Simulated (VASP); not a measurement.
# Cu (Im-3m) in VASP: further runs

The runs below take Cu through single point, relaxation of cell and atoms, with PBEsol.

All numbers are computed with VASP 6.6.1; they aren't measurements. Logs are shortened: lines on timing, memory, paths and dates and some standing lists are left out, and cuts for length are marked.

### Step 1. The cell of the first run

It takes space group Im-3m (No. 229, cubic). The conventional cell has a = 3.178 Å, b = 3.178 Å, c = 3.178 Å, α = 90.00°, β = 90.00°, γ = 90.00°. Within 3.6 Å of Cu (site symmetry m-3m) lie 14 Cu at 2.75 to 3.18 Å.

This isn't the form of Cu at room conditions, which is fcc.

### Step 2. Single point, PBEsol

Input file INCAR:

```
SYSTEM = Cu
ALGO     = Normal         ! electronic algorithm
EDIFF    = 1E-6           ! SCF threshold, eV
ENCUT    = 600            ! plane-wave cutoff, eV
GGA      = PS             ! functional
GGA_COMPAT= .False.      
ISIF     = 2              ! what is computed and relaxed
ISMEAR   = 0              ! smearing method
LASPH    = .True.         ! aspherical terms in the spheres
LCHARG   = .False.        ! write CHGCAR
LREAL    = .False.        ! projectors in reciprocal space
LWAVE    = .False.        ! write WAVECAR
NBANDS   = 12             ! bands
NELM     = 120            ! most SCF steps
PREC     = Accurate       ! precision mode
SIGMA    = 0.1            ! smearing width, eV
```

Input file KPOINTS:

```
k-points
0
Gamma
  8 8 8
  0 0 0
```

Input file POSCAR:

```
Cu
1.0
   -1.5887724451      1.5887724451      1.5887724451
    1.5887724451     -1.5887724451      1.5887724451
    1.5887724451      1.5887724451     -1.5887724451
Cu
1
Direct
    0.0000000000      0.0000000000      0.0000000000
```

Potentials or basis: VASP PAW PBE potentials, release 64 (Cu).

Launch:

```console
$ cat potpaw_PBE.64/Cu/POTCAR > POTCAR
$ mpirun -np 1 vasp_std > vasp.out
```

OUTCAR:

```text
SYSTEM = Cu
   EDIFF = 1E-6
   ENCUT = 600
   GGA = PS
   ISIF = 2
   ISMEAR = 0
   LASPH = .True.
   LREAL = .False.
   NELM = 120
   PREC = Accurate

 ion  position               nearest neighbor table
   1  0.000  0.000  0.000-

  LATTYP: Found a body centered cubic cell.
 ALAT       =     3.1775448902

  Lattice vectors:

 A1 = (  -1.5887724451,   1.5887724451,   1.5887724451)
 A2 = (   1.5887724451,  -1.5887724451,   1.5887724451)
 A3 = (   1.5887724451,   1.5887724451,  -1.5887724451)

Analysis of symmetry for initial positions (statically):
=====================================================================
 Subroutine PRICEL returns:
 Original cell was already a primitive cell.

 Routine SETGRP: Setting up the symmetry group for a
 body centered cubic supercell.

 Subroutine GETGRP returns: Found 48 space group operations
 (whereof 48 operations were pure point group operations)
 out of a pool of 48 trial point group operations.

The static configuration has the point symmetry O_h .

Analysis of symmetry for dynamics (positions and initial velocities):
=====================================================================
 Subroutine PRICEL returns:
 Original cell was already a primitive cell.

 Routine SETGRP: Setting up the symmetry group for a
 body centered cubic supercell.

 Subroutine GETGRP returns: Found 48 space group operations
 (whereof 48 operations were pure point group operations)
 out of a pool of 48 trial point group operations.

The dynamic configuration has the point symmetry O_h .

 Subroutine INISYM returns: Found 48 space group operations
 (whereof 48 operations are pure point group operations),
 and found     1 'primitive' translations

----------------------------------------------------------------------------------------

                                     Primitive cell

  volume of cell :      16.0415

  direct lattice vectors                    reciprocal lattice vectors
    -1.588772445  1.588772445  1.588772445     0.000000000  0.314708378  0.314708378
     1.588772445 -1.588772445  1.588772445     0.314708378  0.000000000  0.314708378
     1.588772445  1.588772445 -1.588772445     0.314708378  0.314708378  0.000000000

  length of vectors
     2.751834597  2.751834597  2.751834597     0.445064857  0.445064857  0.445064857

[... 84 lines left out ...]
   ISIF   =      2    stress and relaxation
   ISYM   =      2    0-nonsym 1-usesym 2-fastsym
   POTIM  = 0.5000    time-step for ionic-motion
   TEBEG  =    0.0;   TEEND  =   0.0 temperature during run
   PSTRESS=    0.0 pullay stress
   NELECT =      11.0000    total number of electrons
   NUPDOWN=      -1.0000    fix difference up-down
   EMIN   =  10.00;   EMAX   =-10.00  energy-range for DOS
   EFERMI =   0.00;   METHOD = LEGACY
   ISMEAR =     0;   SIGMA  =   0.10  broadening in eV -4-tet -1-fermi 0-gaus
   EFERMI_NEDOS =   21; number of points for ismear=-14 and -15
   IALGO  =     38    algorithm
   IMIX   =      4    mixing-type and parameters
     AMIX     =   0.40;   BMIX     =  1.00
     AMIX_MAG =   1.60;   BMIX_MAG =  1.00
  volume/ion in A,a.u.               =      16.04       108.25
  Fermi-wavevector in a.u.,A,eV,Ry     =   1.443635  2.728074 28.355652  2.084082
  Thomas-Fermi vector in A             =   2.562020
   LORBIT       =      0    0 simple, 1 ext, 2 COOP (PROOUT), +10 PAW based schemes
   GGA     = PS    functional components
   LHFCALC =     F    Hartree Fock is set to
   AEXX    =    0.0000 exact exchange contribution
   IVDW    =     0    specifies the selected vdW correction
   LEPSILON=     F    determine dielectric tensor
   LRPA    =     F    only Hartree local field effects (RPA)
 non-spin polarized calculation
 Gauss-broadening in eV      SIGMA  =   0.10
  energy-cutoff  :      600.00
  volume of cell :       16.04
 maximum number of plane-waves:       555
 NGX is ok and might be reduce to    24

 number of electron      11.0000008 magnetization

 Free energy of the ion-electron system (eV)
  ---------------------------------------------------
  ext. energy  EPLUGINS =         0.00000000
  ---------------------------------------------------
  free energy    TOTEN  =        -3.75919713 eV

  energy without entropy =       -3.75085964  energy(sigma->0) =       -3.75502838

 E-fermi :   4.2826     XC(G=0): -11.2225

 val. band max:        4.2649261165   @ k =   0.5000   0.0000   0.0000
 cond. band min:       4.3003965331   @ k =   0.3750   0.1250   0.0000
 fundamental gap:      0.0354704165
 Fermi energy:         4.2825958593

 k-point     1 :       0.0000    0.0000    0.0000
  band No.  band energies     occupation
      1      -3.1143      2.00000
      2       1.8749      2.00000
      3       1.8749      2.00000
      4       1.8749      2.00000
      5       2.5222      2.00000
      6       2.5222      2.00000
      7      26.2199      0.00000
      8      26.2199      0.00000
      9      26.2199      0.00000
     10      26.2736      0.00000
     11      26.2736      0.00000
     12      26.2736      0.00000
[... 331 lines left out ...]
 k-point    24 :      -0.3750    0.3750    0.2500
  band No.  band energies     occupation
      1       1.0583      2.00000
      2       1.4933      2.00000
      3       2.0894      2.00000
      4       2.2797      2.00000
      5       2.7211      2.00000
      6       4.4513      0.01704
      7      11.7365      0.00000
      8      14.2987      0.00000
      9      16.9538      0.00000
     10      19.5353      0.00000
     11      26.6789      0.00000
     12      29.7406      0.00000

 [... further k-points ...]

------------------------ aborting loop because EDIFF is reached ----------------------------------------

  FORCE on cell =-STRESS in cart. coord.  units (eV):
  Direction    XX          YY          ZZ          XY          YZ          ZX
  --------------------------------------------------------------------------------------
  -------------------------------------------------------------------------------------
  Total       -2.3161515     -2.3161515     -2.3161515     -0.0000000      0.0000000      0.0000000
  in kB     -231.3302616   -231.3302616   -231.3302616     -0.0000000      0.0000000      0.0000000
  external PRESSURE =    -231.3302616 kB  Pullay stress =       0.0000000 kB

 VOLUME and BASIS-vectors are now :
 -----------------------------------------------------------------------------
  energy-cutoff  :      600.00
  volume of cell :       16.04
      direct lattice vectors                 reciprocal lattice vectors
    -1.588772445  1.588772445  1.588772445     0.000000000  0.314708378  0.314708378
     1.588772445 -1.588772445  1.588772445     0.314708378  0.000000000  0.314708378
     1.588772445  1.588772445 -1.588772445     0.314708378  0.314708378  0.000000000

 POSITION                                       TOTAL-FORCE (eV/Angst)
 -----------------------------------------------------------------------------------
      0.00000      0.00000      0.00000         0.000000     -0.000000      0.000000
 -----------------------------------------------------------------------------------
    total drift:                                0.000000      0.000000      0.000000

  FREE ENERGIE OF THE ION-ELECTRON SYSTEM (eV)
  ---------------------------------------------------
  free  energy   TOTEN  =        -3.7591971260 eV

  energy  without entropy=       -3.7508596434  energy(sigma->0) =       -3.75502838
```

OSZICAR:

```text
N       E                     dE             d eps       ncg     rms          rms(c)
DAV:   1     0.507288587109E+02    0.50729E+02   -0.55951E+03   720   0.151E+03
DAV:   2    -0.277712688230E+01   -0.53506E+02   -0.50314E+02   712   0.214E+02
DAV:   3    -0.461950266896E+01   -0.18424E+01   -0.17893E+01   792   0.441E+01
DAV:   4    -0.463333537504E+01   -0.13833E-01   -0.13830E-01   812   0.356E+00
DAV:   5    -0.463351125066E+01   -0.17588E-03   -0.17587E-03   840   0.406E-01    0.766E+00
DAV:   6    -0.448194646451E+01    0.15156E+00   -0.20242E+01   792   0.797E+01    0.579E+00
DAV:   7    -0.376591071272E+01    0.71604E+00   -0.35568E+00   816   0.355E+01    0.368E-01
DAV:   8    -0.376592604187E+01   -0.15329E-04   -0.71106E-02   860   0.497E+00    0.640E-01
DAV:   9    -0.375955897520E+01    0.63671E-02   -0.59315E-02   824   0.397E+00    0.158E-01
DAV:  10    -0.375919436257E+01    0.36461E-03   -0.20895E-03   840   0.775E-01    0.838E-03
DAV:  11    -0.375919982953E+01   -0.54670E-05   -0.15324E-05  1028   0.534E-02    0.146E-02
DAV:  12    -0.375919708739E+01    0.27421E-05   -0.17545E-05   796   0.708E-02    0.136E-03
DAV:  13    -0.375919712600E+01   -0.38613E-07   -0.21636E-07   408   0.815E-03
   1 F= -.37591971E+01 E0= -.37550284E+01  d E =-.833748E-02
```

It took 5.1 s on 1 thread of Intel Xeon (Emerald Rapids), shared host; peak memory 0.14 GiB.

What came out:

```yaml
Free_energy: -3.7592 eV
Pressure: -23.1 GPa
Band_gap_on_the_k_mesh: zero (an odd number of electrons rules out a gap without spin polarisation)
```

Caveat: the cell stands under tension; the PAW data sets were made with another functional, which shifts forces and pressure a little.

### Step 3. Single point, PBEsol

This run uses another cell than the first one, of 11.36 Å³/atom.

Input file INCAR:

```
SYSTEM = Cu
  PREC = Accurate
  ENCUT = 600
  EDIFF = 1E-6
  ISMEAR = 0
  SIGMA = 0.1
  LREAL = .FALSE.
  LASPH = .TRUE.
  NELM = 120
  ALGO = Normal
  ISIF = 2
  LWAVE = .FALSE.
  LCHARG = .TRUE.
  GGA = PS
  LELF = .TRUE.
  LVHAR = .TRUE.
  NBANDS = 12
  GGA_COMPAT = .FALSE.
```

Input file KPOINTS:

```
Automatic mesh
0
G
  8 8 8
  0 0 0
```

Input file POSCAR:

```
Cu
1.0
   -1.4161975944      1.4161975944      1.4161975944
    1.4161975944     -1.4161975944      1.4161975944
    1.4161975944      1.4161975944     -1.4161975944
Cu
1
Direct
    0.0000000000      0.0000000000      0.0000000000
```

Potentials or basis: VASP PAW PBE potentials, release 64 (Cu).

Launch:

```console
$ cat potpaw_PBE.64/Cu/POTCAR > POTCAR
$ mpirun -np 1 vasp_std > vasp.out
```

Wall time 8.8 s (1 thread of Intel Xeon (Emerald Rapids), shared host); peak memory 0.12 GiB.

The run converged. Its results:

| Quantity | Value |
| --- | --- |
| Free energy | -4.2346 eV |
| Pressure | 0.9 GPa |
| Band gap on the k mesh | zero (an odd number of electrons rules out a gap without spin polarisation) |

Levels at points of the mesh, in eV from the Fermi level:
| k point | band 2 | band 3 | band 4 | band 5 | band 6 | band 7 | band 8 | band 9 | band 10 | band 11 |
| --- | --- | --- | --- | --- | --- | --- | --- | --- | --- | --- |
| (0.00, 0.00, 0.00) | -3.30 | -3.30 | -3.30 | -2.22 | -2.22 | 25.36 | 25.36 | 25.36 | 29.26 | 29.26 |
| (0.50, 0.00, 0.00) | -4.06 | -2.27 | -2.11 | -1.45 | -0.78 | 4.48 | 17.73 | 17.92 | 21.74 | 24.86 |
| (0.50, 0.50, 0.50) | -4.93 | -1.63 | -1.63 | -1.63 | 8.27 | 8.27 | 8.27 | 13.82 | 13.82 | 16.51 |

Caveat: the k points lie up to 0.39 Å⁻¹ apart, too coarse for converged energies and pressures of a metal; the PAW data sets were made with another functional, which shifts forces and pressure a little.

(Part 1 of 2 ends here.)

The gap in the log of VASP goes by the Fermi energy; the results here count the filled bands.